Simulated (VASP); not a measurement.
**Li3Mg3H: single point with PBEsol**

Li3Mg3H, a slab with vacuum:

```
Li Mg H
1.0
     6.02534    0.00000    0.00000
    -1.03688    5.62948    0.00000
     0.00000    0.00000   22.81050
Li Mg H
6 6 2
Direct
  0.12864 0.74753 0.17536
  0.62864 0.74753 0.17536
  0.25345 0.49680 0.27877
  0.75345 0.49680 0.27877
  0.35352 0.24944 0.38625
  0.85352 0.24944 0.38625
  0.37864 0.24753 0.17536
  0.87864 0.24753 0.17536
  0.00440 0.99614 0.28274
  0.50440 0.99614 0.28274
  0.14644 0.73060 0.38601
  0.64644 0.73060 0.38601
  0.85352 0.16916 0.44806
  0.85352 0.32971 0.44806
```

```json
{
  "Program": "VASP 6.6.1",
  "Task": "single point",
  "Functional": "PBEsol",
  "Potentials or basis": "VASP PAW PBE potentials, release 64 (Li_sv, Mg, H)",
  "Cutoff": "520 eV",
  "k mesh": "5 × 5 × 1",
  "Occupations": "gaussian, width 0.1 eV",
  "Spin": "no spin polarisation"
}
```

The largest force is 2.541 eV/Å. The band gap on the k mesh is zero (bands 16 and 17 overlap by 0.28 eV).

Forces in eV/Å, atoms in the order of the input:
```
Li   0.049 -0.006 -0.002
Li   0.033 -0.013 -0.006
Li   0.000 -0.001  0.030
Li   0.017 -0.032  0.009
Li  -0.003 -0.008 -0.009
Li  -0.009  0.038 -2.541
Mg  -0.045  0.025 -0.037
Mg  -0.040  0.041 -0.014
Mg  -0.007  0.016  0.021
Mg  -0.003 -0.012  0.006
Mg  -0.087 -0.063 -0.008
Mg   0.108  0.055  0.051
H   -0.297  1.293  1.262
H    0.283 -1.334  1.238
```

Levels at points of the mesh, in eV from the Fermi level:
```csv
k point,band 14,band 15,band 16,band 17,band 18,band 19
"(0.00, 0.00, 0.00)",-0.80,-0.39,-0.26,-0.17,0.13,1.00
```

Run time: 11 min on 1 thread of AMD EPYC 7R13 Processor (Zen 3) (shared host), peak memory 0.94 GiB.

Caveat: the PAW data sets were made with another functional, which shifts forces and pressure a little.
